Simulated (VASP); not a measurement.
# Ni (Fm-3m) in VASP: further runs

Ni is run at these levels: PBE; tasks: single point.

Everything below comes from runs of VASP 6.6.1. Logs are shortened: lines on timing, memory, paths and dates and some standing lists are left out, and cuts for length are marked.

**1. The cell of the first run**

Symmetry: Fm-3m, No. 225, cubic system. The conventional cell has a = 3.519 Å, b = 3.519 Å, c = 3.519 Å, α = 90.00°, β = 90.00°, γ = 90.00°. Within 3.3 Å of Ni (site symmetry m-3m) lie 12 Ni at 2.49 Å.

**2. Single point, PBE, collinear spin, ferromagnetic start**

Input file INCAR:

```
SYSTEM = Ni
ALGO = Fast ; EDIFF = 1E-6
ENCUT = 520 ; GGA = PE
ISIF = 2 ; ISMEAR = 0
ISPIN = 2 ; LASPH = .TRUE.
LCHARG = .TRUE. ; LELF = .TRUE.
LMAXMIX = 4 ; LORBIT = 11
LREAL = .FALSE. ; LVHAR = .TRUE.
LWAVE = .FALSE. ; MAGMOM = 0.8 0.8
NBANDS = 21 ; NELM = 150
PREC = Accurate ; SIGMA = 0.05
```

Input file KPOINTS:

```
k-points
0
G
  14 14 10
  0 0 0
```

Input file POSCAR:

```
Ni
1.0
    0.0000000000      1.7593096176     -1.7593096176
    0.0000000000      1.7593096176      1.7593096176
    3.5186192352      0.0000000000      0.0000000000
Ni
2
Direct
    0.0000000000      0.0000000000      0.0000000000
    0.5000000000      0.5000000000      0.5000000000
```

Potentials or basis: VASP PAW PBE potentials, release 64 (Ni).

Command:

```sh
> cat potpaw_PBE.64/Ni/POTCAR > POTCAR
> mpirun -np 1 vasp_std > vasp.out
```

OUTCAR:

```text
SYSTEM = Ni
   EDIFF = 1E-6
   ENCUT = 520
   GGA = PE
   ISIF = 2
   ISMEAR = 0
   ISPIN = 2
   LASPH = .TRUE.
   LORBIT = 11
   LREAL = .FALSE.
   NELM = 150
   PREC = Accurate

 ion  position               nearest neighbor table
   1  0.000  0.000  0.000-   2 2.49   2 2.49   2 2.49   2 2.49   2 2.49   2 2.49   2 2.49   2 2.49

   2  0.500  0.500  0.500-   1 2.49   1 2.49   1 2.49   1 2.49   1 2.49   1 2.49   1 2.49   1 2.49

  LATTYP: Found a simple tetragonal cell.
 ALAT       =     2.4880395216
 C/A-ratio  =     1.4142135624

  Lattice vectors:

 A1 = (   0.0000000000,   1.7593096176,  -1.7593096176)
 A2 = (   0.0000000000,   1.7593096176,   1.7593096176)
 A3 = (   3.5186192352,   0.0000000000,   0.0000000000)

Analysis of symmetry for initial positions (statically):
=====================================================================
 Subroutine PRICEL returns following result:

  LATTYP: Found a face centered cubic cell.
 ALAT       =     3.5186192352

  Lattice vectors:

 A1 = (  -1.7593096176,  -1.7593096176,   0.0000000000)
 A2 = (  -1.7593096176,   0.0000000000,  -1.7593096176)
 A3 = (   0.0000000000,  -1.7593096176,  -1.7593096176)

   2 primitive cells build up your supercell.

 Routine SETGRP: Setting up the symmetry group for a
 simple tetragonal supercell.

 Subroutine GETGRP returns: Found 16 space group operations
 (whereof 16 operations were pure point group operations)
 out of a pool of 16 trial point group operations.

The static configuration has the point symmetry D_4h.

Analysis of symmetry for dynamics (positions and initial velocities):
=====================================================================
 Subroutine PRICEL returns following result:

  LATTYP: Found a face centered cubic cell.
 ALAT       =     3.5186192352

  Lattice vectors:

 A1 = (  -1.7593096176,  -1.7593096176,   0.0000000000)
 A2 = (  -1.7593096176,   0.0000000000,  -1.7593096176)
 A3 = (   0.0000000000,  -1.7593096176,  -1.7593096176)

   2 primitive cells build up your supercell.

 Routine SETGRP: Setting up the symmetry group for a
 simple tetragonal supercell.

 Subroutine GETGRP returns: Found 16 space group operations
 (whereof 16 operations were pure point group operations)
 out of a pool of 16 trial point group operations.

The dynamic configuration has the point symmetry D_4h.

Analysis of structural, dynamic, and magnetic symmetry:
=====================================================================
 Subroutine PRICEL returns following result:

  LATTYP: Found a face centered cubic cell.
 ALAT       =     3.5186192352

  Lattice vectors:

 A1 = (  -1.7593096176,  -1.7593096176,   0.0000000000)
 A2 = (  -1.7593096176,   0.0000000000,  -1.7593096176)
 A3 = (   0.0000000000,  -1.7593096176,  -1.7593096176)

   2 primitive cells build up your supercell.

 Routine SETGRP: Setting up the symmetry group for a
 simple tetragonal supercell.

 Subroutine GETGRP returns: Found 16 space group operations
 (whereof 16 operations were pure point group operations)
 out of a pool of 16 trial point group operations.

The overall configuration has the point symmetry D_4h.

 Subroutine INISYM returns: Found 16 space group operations
 (whereof 16 operations are pure point group operations),
 and found     2 'primitive' translations

----------------------------------------------------------------------------------------

                                     Primitive cell

  volume of cell :      10.8907

  direct lattice vectors                    reciprocal lattice vectors
    -1.759309618 -1.759309618  0.000000000    -0.284202391 -0.284202391  0.284202391
    -1.759309618  0.000000000 -1.759309618    -0.284202391  0.284202391 -0.284202391
     0.000000000 -1.759309618 -1.759309618     0.284202391 -0.284202391 -0.284202391

  length of vectors
     2.488039522  2.488039522  2.488039522     0.492252981  0.492252981  0.492252981

  position of ions in fractional coordinates (direct lattice)
     0.000000000  0.000000000  0.000000000

  ion indices of the primitive-cell ions
   primitive index   ion index
                 1           1

----------------------------------------------------------------------------------------

 KPOINTS: k-points

Automatic generation of k-mesh.
 Grid dimensions read from file:
 generate k-points for:   14   14   10

 Generating k-lattice:

  Cartesian coordinates                     Fractional coordinates (reciprocal lattice)
     0.000000000  0.020300171 -0.020300171     0.071428571  0.000000000  0.000000000
     0.000000000  0.020300171  0.020300171     0.000000000  0.071428571  0.000000000
     0.028420239  0.000000000  0.000000000     0.000000000  0.000000000  0.100000000

  Length of vectors
     0.028708777  0.028708777  0.028420239

  Shift w.r.t. Gamma in fractional coordinates (k-lattice)
     0.000000000  0.000000000  0.000000000

 Subroutine IBZKPT returns following result:
 ===========================================

 Found    216 irreducible k-points:

 Following reciprocal coordinates:
            Coordinates               Weight
  0.000000  0.000000  0.000000      1.000000
  0.071429  0.000000  0.000000      4.000000
  0.142857  0.000000  0.000000      4.000000
  0.214286  0.000000  0.000000      4.000000
  0.285714  0.000000  0.000000      4.000000
  0.357143  0.000000  0.000000      4.000000
[... 16 lines left out ...]
  0.285714  0.214286  0.000000      8.000000
  0.357143  0.214286  0.000000      8.000000
 [... further k-points ...]
   k-points           NKPTS =    216   k-points in BZ     NKDIM =    216   number of bands    NBANDS=     21
   number of dos      NEDOS =    301   number of ions     NIONS =      2
   total plane-waves  NPLWV =  11200
   dimension x,y,z NGX =    20 NGY =   20 NGZ =   28
   dimension x,y,z NGXF=    40 NGYF=   40 NGZF=   56
   ions per type =               2
   NGX,Y,Z   is equivalent  to a cutoff of  13.36, 13.36, 13.23 a.u.
   NGXF,Y,Z  is equivalent  to a cutoff of  26.73, 26.73, 26.46 a.u.
 SYSTEM =  Ni
   PREC   = accura    normal or accurate (medium, high low for compatibility)
   ISTART =      0    job   : 0-new  1-cont  2-samecut
   ICHARG =      2    charge: 1-file 2-atom 10-const
   ISPIN  =      2    spin polarized calculation?
   LNONCOLLINEAR =      F non collinear calculations
   LSORBIT =      F    spin-orbit coupling
   LASPH  =      T    aspherical Exc in radial PAW
   ENCUT  =  520.0 eV  38.22 Ry    6.18 a.u.   4.63  4.63  6.54*2*pi/ulx,y,z
   NELM   =    150;   NELMIN=  2; NELMDL= -5     # of ELM steps
   EDIFF  = 0.1E-05   stopping-criterion for ELM
   LREAL  =      F    real-space projection
   EDIFFG = 0.1E-04   stopping-criterion for IOM
   NSW    =      0    number of steps for IOM
   IBRION =     -1    ionic relax: 0-MD 1-quasi-New 2-CG
   NFREE  =      0    steps in history (QN), initial steepest desc. (CG)
   ISIF   =      2    stress and relaxation
   ISYM   =      2    0-nonsym 1-usesym 2-fastsym
   POTIM  = 0.5000    time-step for ionic-motion
   TEBEG  =    0.0;   TEEND  =   0.0 temperature during run
   PSTRESS=    0.0 pullay stress
   NELECT =      20.0000    total number of electrons
   NUPDOWN=      -1.0000    fix difference up-down
   EMIN   =  10.00;   EMAX   =-10.00  energy-range for DOS
   EFERMI =   0.00;   METHOD = LEGACY
   ISMEAR =     0;   SIGMA  =   0.05  broadening in eV -4-tet -1-fermi 0-gaus
   EFERMI_NEDOS =   21; number of points for ismear=-14 and -15
   IALGO  =     68    algorithm
   IMIX   =      4    mixing-type and parameters
     AMIX     =   0.40;   BMIX     =  1.00
     AMIX_MAG =   1.60;   BMIX_MAG =  1.00
  volume/ion in A,a.u.               =      10.89        73.49
  Fermi-wavevector in a.u.,A,eV,Ry     =   1.591192  3.006917 34.448477  2.531892
  Thomas-Fermi vector in A             =   2.689770
   LORBIT       =     11    0 simple, 1 ext, 2 COOP (PROOUT), +10 PAW based schemes
   GGA     = PE    functional components
   LHFCALC =     F    Hartree Fock is set to
   AEXX    =    0.0000 exact exchange contribution
   IVDW    =     0    specifies the selected vdW correction
   LEPSILON=     F    determine dielectric tensor
   LRPA    =     F    only Hartree local field effects (RPA)
 spin polarized calculation
 RMM-DIIS sequential band-by-band and
 Gauss-broadening in eV      SIGMA  =   0.05
  energy-cutoff  :      520.00
  volume of cell :       21.78
 maximum number of plane-waves:       606
 NGX is ok and might be reduce to    20

 number of electron      19.9999988 magnetization       1.2170683

 Free energy of the ion-electron system (eV)
  ---------------------------------------------------
  ext. energy  EPLUGINS =         0.00000000
  ---------------------------------------------------
  free energy    TOTEN  =       -10.94117793 eV

  energy without entropy =      -10.93702676  energy(sigma->0) =      -10.93910234

 E-fermi :   9.3690     XC(G=0): -13.2496

 val. band max:        9.3680138471   @ k =   0.1429   0.0000   0.4000
 cond. band min:       9.3733672140   @ k =   0.4286   0.1429   0.5000
 fundamental gap:      0.0053533670
 Fermi energy:         9.3690146954

 spin component 1

 k-point     1 :       0.0000    0.0000    0.0000
  band No.  band energies     occupation
      1       0.3607      1.00000
      2       4.7296      1.00000
      3       5.1796      1.00000
      4       6.9358      1.00000
      5       6.9358      1.00000
      6       6.9392      1.00000
[... 13 lines left out ...]
     20      36.9338      0.00000
     21      36.9338      0.00000

 k-point     2 :       0.0714    0.0000    0.0000
  band No.  band energies     occupation
      1       0.4938      1.00000
      2       4.7982      1.00000
      3       5.2239      1.00000
      4       6.8981      1.00000
      5       6.9631      1.00000
      6       6.9751      1.00000
[... 13 lines left out ...]
     20      36.0711      0.00000
     21      37.1256      0.00000
[... 487 lines left out ...]
      5       6.3026      1.00000
      6       7.3989      1.00000
[... 13 lines left out ...]
     20      35.2251      0.00000
     21      39.1065      0.00000

 k-point    24 :       0.3571    0.2143    0.0000
  band No.  band energies     occupation
      1       4.0613      1.00000
      2       5.6431      1.00000
      3       5.8760      1.00000
      4       6.0305      1.00000
      5       6.5126      1.00000
      6       7.2367      1.00000
[... 13 lines left out ...]
     20      35.5082      0.00000
     21      37.9577      0.00000

 [... further k-points ...]

 spin component 2

 k-point     1 :       0.0000    0.0000    0.0000
  band No.  band energies     occupation
      1       0.3223      1.00000
      2       5.0572      1.00000
      3       5.7800      1.00000
      4       7.6745      1.00000
      5       7.6781      1.00000
      6       7.6781      1.00000
[... 13 lines left out ...]
     20      36.9085      0.00000
     21      36.9115      0.00000

 k-point     2 :       0.0714    0.0000    0.0000
  band No.  band energies     occupation
      1       0.4555      1.00000
      2       5.1289      1.00000
      3       5.8233      1.00000
      4       7.6360      1.00000
      5       7.7069      1.00000
      6       7.7113      1.00000
[... 13 lines left out ...]
     20      36.0733      0.00000
     21      37.1009      0.00000
[... 487 lines left out ...]
      5       6.9027      1.00000
      6       7.9204      1.00000
[... 13 lines left out ...]
     20      35.3938      0.00000
     21      39.1088      0.00000

 k-point    24 :       0.3571    0.2143    0.0000
  band No.  band energies     occupation
      1       4.1111      1.00000
      2       5.9961      1.00000
      3       6.5250      1.00000
      4       6.6324      1.00000
      5       7.0847      1.00000
      6       7.7639      1.00000
[... 13 lines left out ...]
     20      35.6412      0.00000
     21      37.9550      0.00000

 [... further k-points ...]

------------------------ aborting loop because EDIFF is reached ----------------------------------------

  FORCE on cell =-STRESS in cart. coord.  units (eV):
  Direction    XX          YY          ZZ          XY          YZ          ZX
  --------------------------------------------------------------------------------------
  -------------------------------------------------------------------------------------
  Total       -0.0298079     -0.0494515     -0.0494515      0.0000000      0.0000000      0.0000000
  in kB       -2.1925809     -3.6375006     -3.6375006      0.0000000      0.0000000      0.0000000
  external PRESSURE =      -3.1558607 kB  Pullay stress =       0.0000000 kB

 VOLUME and BASIS-vectors are now :
 -----------------------------------------------------------------------------
  energy-cutoff  :      520.00
  volume of cell :       21.78
      direct lattice vectors                 reciprocal lattice vectors
     0.000000000  1.759309618 -1.759309618     0.000000000  0.284202391 -0.284202391
     0.000000000  1.759309618  1.759309618     0.000000000  0.284202391  0.284202391
     3.518619235  0.000000000  0.000000000     0.284202391  0.000000000  0.000000000

 POSITION                                       TOTAL-FORCE (eV/Angst)
 -----------------------------------------------------------------------------------
      0.00000      0.00000      0.00000         0.000000     -0.000000     -0.000000
      1.75931      1.75931      0.00000        -0.000000      0.000000      0.000000
 -----------------------------------------------------------------------------------
    total drift:                                0.000000      0.000000      0.000000

  FREE ENERGIE OF THE ION-ELECTRON SYSTEM (eV)
  ---------------------------------------------------
  free  energy   TOTEN  =       -10.9411779273 eV

  energy  without entropy=      -10.9370267621  energy(sigma->0) =      -10.93910234

 total charge

# of ion       s       p       d       tot
------------------------------------------
    1        0.497   0.497   8.315   9.308
    2        0.497   0.497   8.315   9.308
--------------------------------------------------
tot          0.993   0.994  16.629  18.616

 magnetization (x)

# of ion       s       p       d       tot
------------------------------------------
    1       -0.007  -0.025   0.653   0.621
    2       -0.007  -0.025   0.653   0.621
--------------------------------------------------
tot         -0.014  -0.051   1.306   1.242
```

Wall time 93 s (1 thread of Intel Xeon 6975P-C (Granite Rapids), shared host); peak memory 0.24 GiB.

What came out:

| Item | Value |
| --- | --- |
| Free energy | -10.9412 eV |
| Pressure | -0.3 GPa |
| Net moment | 1.22 μB per cell |
| Site moments | Ni +0.62 μB |
| Valence electrons inside the program's atomic spheres | Ni 9.31 |

Stress tensor (GPa, compression positive):
```
-0.22  0.00  0.00
 0.00 -0.36  0.00
 0.00  0.00 -0.36
```

[end of part 1 of 2]
